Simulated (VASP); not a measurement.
# Fe (P6_3/mmc) in VASP: notebook, part 2 of 2

VASP 6.6.1.

### Step 3. Relaxation of shape and atoms at fixed volume, LDA (9.35 Å³/atom)

Input file INCAR:

```
SYSTEM = Fe
ALGO = Normal
EDIFF = 1E-6
EDIFFG = -0.01
ENCUT = 600
GGA = CA
IBRION = 2
ISIF = 4
ISMEAR = 0
LASPH = .True.
LCHARG = .False.
LREAL = .False.
LWAVE = .False.
NELM = 60
NSW = 60
PREC = Accurate
SIGMA = 0.05
```

Input file KPOINTS:

```
k-points
0
Gamma
  22 22 12
  0 0 0
```

Input file POSCAR:

```
Fe
1.0
    2.3902675268      0.0000000000      0.0000000000
   -1.1951337634      2.0700324000      0.0000000000
    0.0000000000      0.0000000000      3.7799266821
Fe
2
Direct
    0.3333333333      0.6666666667      0.2500000000
    0.6666666667      0.3333333333      0.7500000000
```

Potentials or basis: VASP PAW LDA potentials, release 64 (Fe).

Started as:

```console
> cat potpaw_LDA.64/Fe/POTCAR > POTCAR
> mpirun -np 1 vasp_std > vasp.out
```

It took 1.9 min on 1 thread of Intel Xeon 8259CL, shared host; peak memory 0.21 GiB.

Results (log left out):

| Property | Result |
| --- | --- |
| Free energy | -18.8184 eV |
| Pressure after relaxing | 7.0 GPa |
| Band gap on the k mesh | zero (bands 8 and 9 overlap by 2.15 eV) |

Stress tensor (GPa, compression positive):
```
6.92 0.00 0.00
0.00 6.92 0.00
0.00 0.00 7.03
```

Final structure:
```yaml
crystal:
  lattice:
    - [2.39027, 0.00000, 0.00000]
    - [-1.19513, 2.07003, 0.00000]
    - [0.00000, 0.00000, 3.77993]
  atoms:
    - { symbol: Fe, position: [0.33333, 0.66667, 0.25000] }
    - { symbol: Fe, position: [0.66667, 0.33333, 0.75000] }
```

Levels at points of the mesh, in eV from the Fermi level:
```csv
k point,band 4,band 5,band 6,band 7,band 8,band 9,band 10,band 11,band 12
"(0.00, 0.00, 0.00)",-1.89,-1.75,-1.35,-1.35,-0.96,-0.96,0.65,0.81,0.81
"(0.50, 0.00, 0.00)",-2.23,-2.19,-1.71,-1.21,0.94,1.20,1.24,3.02,5.38
"(0.00, 0.00, 0.50)",-2.33,-2.02,-2.02,-2.02,-2.02,0.37,0.37,0.37,0.37
"(0.50, 0.00, 0.50)",-3.57,-0.74,-0.74,0.15,0.15,1.10,1.10,2.77,2.77
```

Caveat: the relaxation stopped at its first step, so nothing moved; the run has no spin polarisation. Spin polarisation is off, so any magnetic state and its effect on volume and gap are missing.

### Step 4. Single point, LDA, collinear spin, antiferromagnetic start

This run uses another cell than the first one, of 9.54 Å³/atom.

Input file INCAR:

```
SYSTEM = Fe
ALGO = Normal
EDIFF = 1E-6
ENCUT = 520
GGA = CA
ISIF = 2
ISMEAR = 0
ISPIN = 2
LASPH = .TRUE.
LCHARG = .FALSE.
LMAXMIX = 4
LORBIT = 11
LREAL = .FALSE.
LWAVE = .FALSE.
MAGMOM = 2.5 -2.5
NBANDS = 19
NELM = 150
PREC = Accurate
SIGMA = 0.05
```

Input file KPOINTS:

```
k-points
0
G
  20 20 12
  0 0 0
```

Input file POSCAR:

```
Fe
1.0
    2.4075398603      0.0000000000      0.0000000000
   -1.2037699302      2.0849906796      0.0000000000
    0.0000000000      0.0000000000      3.8022954211
Fe
2
Direct
    0.3333333333      0.6666666667      0.2500000000
    0.6666666667      0.3333333333      0.7500000000
```

Potentials or basis: VASP PAW LDA potentials, release 64 (Fe).

Started as:

```console
> cat potpaw_LDA.64/Fe/POTCAR > POTCAR
> mpirun -np 1 vasp_std > vasp.out
```

OUTCAR:

```text
SYSTEM = Fe
   EDIFF = 1E-6
   ENCUT = 520
   GGA = CA
   ISIF = 2
   ISMEAR = 0
   ISPIN = 2
   LASPH = .TRUE.
   LORBIT = 11
   LREAL = .FALSE.
   NELM = 150
   PREC = Accurate

 ion  position               nearest neighbor table
   1  0.333  0.667  0.250-   2 2.36   2 2.36   2 2.36   2 2.36   2 2.36   2 2.36
   2  0.667  0.333  0.750-   1 2.36   1 2.36   1 2.36   1 2.36   1 2.36   1 2.36

  LATTYP: Found a hexagonal cell.
 ALAT       =     2.4075398603
 C/A-ratio  =     1.5793281282

  Lattice vectors:

 A1 = (   2.4075398603,   0.0000000000,   0.0000000000)
 A2 = (  -1.2037699302,   2.0849906796,   0.0000000000)
 A3 = (   0.0000000000,   0.0000000000,   3.8022954211)

Analysis of symmetry for initial positions (statically):
=====================================================================
 Subroutine PRICEL returns:
 Original cell was already a primitive cell.

 Routine SETGRP: Setting up the symmetry group for a
 hexagonal supercell.

 Subroutine GETGRP returns: Found 24 space group operations
[... 733 lines left out ...]
      6       6.2239      1.00000
[... 517 lines left out ...]
     18      31.4613      0.00000
     19      34.7140      0.00000

 [... further k-points ...]

------------------------ aborting loop because EDIFF is reached ----------------------------------------

  FORCE on cell =-STRESS in cart. coord.  units (eV):
  Direction    XX          YY          ZZ          XY          YZ          ZX
  --------------------------------------------------------------------------------------
  -------------------------------------------------------------------------------------
  Total       -0.0278630     -0.0278630     -0.0485849      0.0000000     -0.0000000     -0.0000000
  in kB       -2.3389194     -2.3389194     -4.0783863      0.0000000     -0.0000000     -0.0000000
  external PRESSURE =      -2.9187417 kB  Pullay stress =       0.0000000 kB

 VOLUME and BASIS-vectors are now :
 -----------------------------------------------------------------------------
  energy-cutoff  :      520.00
  volume of cell :       19.09
      direct lattice vectors                 reciprocal lattice vectors
     2.407539860  0.000000000  0.000000000     0.415361763  0.239809225  0.000000000
    -1.203769930  2.084990680  0.000000000     0.000000000  0.479618451  0.000000000
     0.000000000  0.000000000  3.802295421     0.000000000  0.000000000  0.262999028

 POSITION                                       TOTAL-FORCE (eV/Angst)
 -----------------------------------------------------------------------------------
     -0.00000      1.38999      0.95057         0.000000     -0.000000      0.000000
      1.20377      0.69500      2.85172        -0.000000      0.000000      0.000000
 -----------------------------------------------------------------------------------
    total drift:                                0.000000      0.000000     -0.000000

  FREE ENERGIE OF THE ION-ELECTRON SYSTEM (eV)
  ---------------------------------------------------
  free  energy   TOTEN  =       -18.8249084878 eV

  energy  without entropy=      -18.8222031094  energy(sigma->0) =      -18.82355580

 total charge

# of ion       s       p       d       tot
------------------------------------------
    1        0.570   0.702   6.422   7.695
    2        0.570   0.702   6.422   7.695
--------------------------------------------------
tot          1.140   1.405  12.844  15.389

 magnetization (x)

# of ion       s       p       d       tot
------------------------------------------
    1        0.000   0.000   0.000   0.000
    2       -0.000  -0.000  -0.000  -0.000
--------------------------------------------------
tot          0.000   0.000   0.000   0.000
```

stdout:

```text
POSCAR found type information on POSCAR Fe
 POSCAR found :  1 types and       2 ions
 scaLAPACK will be used
 LDA part: xc-table for (Slater(with rela. corr.)+CA(PZ))
 , standard interpolation
 POSCAR, INCAR and KPOINTS ok, starting setup
 FFT: planning ... GRIDC
 FFT: planning ... GRID_SOFT
 FFT: planning ... GRID
 WAVECAR not read
 entering main loop
```

Run time: 6 min. Hardware: 1 thread of Intel Xeon 8259CL, shared host; peak memory 0.26 GiB.

What came out:

- Free energy: -18.8249 eV
- Pressure: -0.3 GPa
- Band gap on the k mesh: zero (filled and empty bands overlap)
- Net moment: 0.00 μB per cell
- Valence electrons inside the program's atomic spheres: Fe 7.70

Stress tensor (GPa, compression positive):
```
-0.23  0.00  0.00
 0.00 -0.23  0.00
 0.00  0.00 -0.41
```
